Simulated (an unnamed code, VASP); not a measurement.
## Ba2CoH in VASP and in the unnamed code

INCAR

```
PREC = Accurate ; ENCUT = 600
EDIFF = 1E-6 ; ISMEAR = -1
SIGMA = 0.0175 ; LREAL = F
LASPH = T ; NELM = 120
ALGO = Normal ; ISIF = 2
LWAVE = F ; LCHARG = F
GGA = RE ; NBANDS = 23
GGA_COMPAT = F
```

File KPOINTS:

```
regular mesh
0
Gamma
  5 5 5
```

Contents of POSCAR:

```
Ba2CoH
1.0
    4.0578120000      0.0000000000      0.0000000000
   -2.0289060000      3.5141700000      0.0000000000
    0.0000000000     -2.3427760000      6.8849750000
Co Ba H
1 2 1
Direct
    0.5000000000      0.0000000000      0.5000000000
    0.2400400000      0.4800800000      0.7201200000
    0.7599600000      0.5199200000      0.2798800000
    0.0000000000      0.0000000000      0.0000000000
```

Input for the unnamed code:

```yaml
crystal:
  lattice:
    - [4.057812, 0.0, 0.0]
    - [-2.028906, 3.51417, 0.0]
    - [0.0, -2.342776, 6.884975]
  atoms:
    - { symbol: Co, position: [0.5, 0.0, 0.5] }
    - { symbol: Ba, position: [0.24004, 0.48008, 0.72012] }
    - { symbol: Ba, position: [0.75996, 0.51992, 0.27988] }
    - { symbol: H, position: [0.0, 0.0, 0.0] }
  symmetry: { tolerance: 0.0003 }
kpoints:
  mp_grid: { grid: [5, 5, 5], shift: [0, 0, 0] }
magnetization:
  spin_polarized: false
scf:
  occupations: { method: fermi_dirac, width: 0.0175 }
hamiltonian:
  pseudopotentials: { kind: paw }
  xc: revpbe
basis:
  ecutwfc: 420
output:
  forces: true
  stress: true
  eigenvalues: true
```

Alike in both runs: task single point; functional revPBE; k mesh 5 × 5 × 5; occupations fermi-dirac, width 0.0175 eV; no spin polarisation.

|  | VASP | unnamed code |
| --- | --- | --- |
| version | VASP 6.6.1 | unnamed code |
| potentials or method | VASP PAW PBE potentials, release 64 (Co, Ba_sv, H) | PAW plane waves |
| plane-wave cutoff (eV) | 600 | 420 |
| valence electrons in the cell | 30 | 38 |

The unnamed code gave:

```
gap on the k mesh at the Fermi level (eV)                     : none
pressure (GPa)                                                : 8.1
traceless stress, the component that is largest in VASP (GPa) : -0.23
rms of the force components (eV/Å)                            : 0.745
```

What did VASP give for the same quantities?

gap on the k mesh at the Fermi level (eV): none; pressure (GPa): 10.0; traceless stress, the component that is largest in VASP (GPa): -0.10; rms of the force components (eV/Å): 0.897.

VASP's potentials were made for PBE, not for revPBE. Atom by atom the forces differ by 0.152 eV/Å (rms over components). A gap of «none» marks a metal or a gap that the smearing closes. VASP's potentials hold 30 valence electrons a cell and the unnamed code's 38, so a difference there can come from the potentials and not from the codes. The unnamed code's warnings: structure snapped to symmetry.

The k mesh is coarse, so the values compare programs but aren't converged. Spin-orbit coupling is off throughout.
